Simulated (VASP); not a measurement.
A run of VASP 6.6.1 is set up as follows.

File INCAR:

```
PREC = Accurate ; ENCUT = 520
EDIFF = 1E-6 ; ISMEAR = -1
SIGMA = 0.026 ; LREAL = Auto
LASPH = T ; NELM = 60
ALGO = Normal ; ISIF = 2
LWAVE = F ; LCHARG = F
GGA = PE ; NBANDS = 94
```

KPOINTS

```
regular mesh
0
Gamma
  2 2 2
```

The input POSCAR:

```
SnO
1.0
    0.0000000000      5.4164294352      5.4164294352
    5.4164294352      0.0000000000      5.4164294352
    5.4164294352      5.4164294352      0.0000000000
Sn O
8 8
Direct
   -0.0028283393     -0.0027873528      0.0036142814
    0.0040281149     -0.0027968610      0.4996404056
   -0.0004682974      0.4982445599      0.0075650390
    0.0049472628      0.5060733335      0.4933682848
    0.4945581830      0.0015911774     -0.0006106421
    0.4993563624     -0.0005103916      0.4966809837
    0.5041116168      0.4972332848     -0.0032744819
    0.4919665311      0.5062702344      0.5065665551
    0.1176497373      0.1275232158      0.1170591268
    0.1346961146      0.1259314846      0.6210626466
    0.1288481662      0.6334477428      0.1188471128
    0.1196217929      0.6134561596      0.6225660355
    0.6501465665      0.1065153727      0.1470420707
    0.6015821011      0.1270883353      0.6252447374
    0.6253436033      0.6166917782      0.1272331724
    0.6542289607      0.6247276071      0.5946013030
```

Potentials or basis: VASP PAW PBE potentials, release 64 (Sn_d, O).

Run with:

```console
$ cat potpaw_PBE.64/Sn_d/POTCAR potpaw_PBE.64/O/POTCAR > POTCAR
$ mpirun -np 1 vasp_std > vasp.out
```

Task: Estimate the largest force.

Result: 0.596 eV/Å.

Task: Predict the band gap on the k mesh.

Result: Zero (bands 80 and 81 overlap by 0.82 eV).

Task: Estimate the pressure.

Result: 1.8 GPa.

Forces in eV/Å, atoms in the order of the input:
```
Sn  -0.326 -0.034  0.428
Sn   0.259 -0.076 -0.085
Sn  -0.105 -0.238  0.012
Sn  -0.522  0.088 -0.273
Sn  -0.074  0.051  0.050
Sn   0.115  0.237 -0.206
Sn  -0.096  0.042  0.071
Sn  -0.358  0.040 -0.016
O   -0.069  0.030  0.052
O    0.005 -0.097 -0.036
O    0.137  0.005  0.023
O    0.401  0.261  0.046
O    0.247 -0.096 -0.110
O    0.052 -0.079 -0.007
O    0.034 -0.056 -0.072
O    0.298 -0.077  0.124
```

Caveat: the k points lie up to 0.50 Å⁻¹ apart, too coarse for converged energies and pressures of a metal; the atoms stand as in a frame of molecular dynamics; the structure was generated, so it needn't be the stable form of SnO; spin-orbit coupling is left out, which moves the levels of the heavy elements.

The PBE single point behind this (16 atoms in its input) took 4.8 min (wall time) on one MPI rank of Intel Xeon 6975P-C (Granite Rapids). The host was shared with other jobs.
